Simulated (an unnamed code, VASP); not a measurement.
**LiNbO3: VASP beside the unnamed code**

Contents of INCAR:

```
PREC = Accurate ; ENCUT = 520
EDIFF = 1E-7 ; ISMEAR = 0
SIGMA = 0.05 ; LREAL = F
LASPH = T ; NELM = 100
ALGO = Normal ; ISIF = 2
LWAVE = F ; LCHARG = T
GGA = PE ; LELF = T
LVHAR = T ; NBANDS = 45
```

Contents of KPOINTS:

```
regular mesh
0
Gamma
  6 6 6
```

POSCAR

```
LiNbO3
1.0
    2.4287000000      1.4022105989      4.8284000000
   -2.4287000000      1.4022105989      4.8284000000
    0.0000000000     -2.8044211975      4.8284000000
Li Nb O
2 2 6
Direct
    0.2500000000      0.2500000000      0.2500000000
    0.7500000000      0.7500000000      0.7500000000
    0.0000000000      0.0000000000      0.0000000000
    0.5000000000      0.5000000000      0.5000000000
    0.1303353734      0.3696646266      0.7500000000
    0.7500000000      0.1303353734      0.3696646266
    0.3696646266      0.7500000000      0.1303353734
    0.8696646266      0.6303353734      0.2500000000
    0.2500000000      0.8696646266      0.6303353734
    0.6303353734      0.2500000000      0.8696646266
```

Input for the unnamed code:

```yaml
crystal:
  lattice:
    - [2.4287, 1.4022105989, 4.8284]
    - [-2.4287, 1.4022105989, 4.8284]
    - [0.0, -2.8044211975, 4.8284]
  atoms:
    - { symbol: Li, position: [0.25, 0.25, 0.25] }
    - { symbol: Li, position: [0.75, 0.75, 0.75] }
    - { symbol: Nb, position: [0.0, 0.0, 0.0] }
    - { symbol: Nb, position: [0.5, 0.5, 0.5] }
    - { symbol: O, position: [0.1303353734, 0.3696646266, 0.75] }
    - { symbol: O, position: [0.75, 0.1303353734, 0.3696646266] }
    - { symbol: O, position: [0.3696646266, 0.75, 0.1303353734] }
    - { symbol: O, position: [0.8696646266, 0.6303353734, 0.25] }
    - { symbol: O, position: [0.25, 0.8696646266, 0.6303353734] }
    - { symbol: O, position: [0.6303353734, 0.25, 0.8696646266] }
basis:
  ecutwfc: 520.0
kpoints:
  mp_grid: { grid: [6, 6, 6] }
hamiltonian:
  xc: pbe
  pseudopotentials: { kind: paw, paw: { folder: soft_1 } }
scf:
  occupations: { method: gaussian, width: 0.05 }
output:
  forces: true
  stress: true
  eigenvalues: true
```

Alike in both runs: task single point; functional PBE; k mesh 6 × 6 × 6; occupations gaussian, width 0.05 eV; no spin polarisation.

|  | VASP | unnamed code |
| --- | --- | --- |
| version | VASP 6.6.1 | unnamed code |
| potentials or method | VASP PAW PBE potentials, release 64 (Li_sv, Nb_sv, O) | scalar-relativistic, plane waves, PAW |
| plane-wave cutoff (eV) | 520 | 520 |
| valence electrons in the cell | 68 | 68 |

|  | VASP | unnamed code | unnamed code less VASP |
| --- | --- | --- | --- |
| gap on the k mesh at the Fermi level (eV) | 2.49 | 2.51 | +0.020 |
| least direct gap on the mesh (eV) | 2.59 | 2.61 | +0.018 |
| rms of the force components (eV/Å) | 0.372 | 0.391 | +0.0188 |

Atom by atom the forces differ by 0.019 eV/Å (rms over components).

Noted on VASP's run: the cutoff is under 1.25 times that of the potentials, so the pressure is a little rough.

How long it took:

|  | VASP | unnamed code |
| --- | --- | --- |
| wall time | not given | 11 s |
| run on | 1 core | 2 threads |
| processor | Intel Xeon 6975P-C (Granite Rapids) | Arm Neoverse N1 |
| launch command | `mpirun -np 1 vasp_std > vasp.out` | `dft run input.yaml --threads 2 --pin off --max-ram 4096MiB --backend cpu --events-out ev --progress --plain --runs-dir out` |

Each time is that of a single run on a shared host, so it is rough. A time includes anything else that the run computed. The unnamed code was a development build. These times show the scale of the cost.
